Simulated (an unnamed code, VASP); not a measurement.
## Zn2CdTe3: VASP beside the unnamed code

```
CELL_PARAMETERS angstrom
4.45791 0.00000 0.00000
-2.22895 3.86066 0.00000
0.00000 0.00000 22.11230
ATOMIC_POSITIONS crystal
Zn 0.33333 0.66667 0.00173
Zn 0.66667 0.33333 0.16175
Zn 0.66667 0.33333 0.50134
Zn 0.66667 0.33333 0.84131
Cd 0.33333 0.66667 0.33388
Cd 0.33333 0.66667 0.67351
Te 0.33333 0.66667 0.12312
Te 0.33333 0.66667 0.46286
Te 0.33333 0.66667 0.80248
Te 0.66667 0.33333 0.28279
Te 0.66667 0.33333 0.62245
Te 0.66667 0.33333 0.96278
```

Alike in both runs: functional PBE; k mesh 6 × 6 × 2; occupations gaussian, width 0.02 eV; no spin polarisation.

The unnamed code relaxed the structure, and its values are those at the end. VASP's run is a single point on that final structure, the one shown.

|  | VASP | unnamed code |
| --- | --- | --- |
| version | VASP 6.6.1 | unnamed code |
| potentials or method | VASP PAW PBE potentials, release 64 (Zn, Cd, Te), cutoff 520 eV | scalar-relativistic, plane waves, PAW |
| valence electrons in the cell | 108 | 184 |

```tsv
	VASP	unnamed code	unnamed code less VASP
gap on the k mesh at the Fermi level (eV)	0.71	0.71	+0.004
least direct gap on the mesh (eV)	0.71	0.71	+0.004
pressure (GPa)	0.1	0.0	-0.09
```

VASP's potentials hold 108 valence electrons a cell and the unnamed code's 184, so a difference there can come from the potentials and not from the codes.

Spin-orbit coupling is off throughout.

Run times:

|  | VASP | unnamed code |
| --- | --- | --- |
| wall time | not given | 199 s |
| run on | 1 core | 1 thread |
| processor | Intel Xeon 6975P-C (Granite Rapids) | Arm Neoverse V2 |
| launch command | `mpirun -np 1 vasp_std > vasp.out` | `dft run input.yaml --threads 1 --pin off --max-ram 2560MiB --backend cpu --events-out ev --progress --plain --runs-dir out` |

Each run was timed once on a shared host, so it is rough. The unnamed code's time covers its whole relaxation, of 3 steps. The unnamed code was a development build.
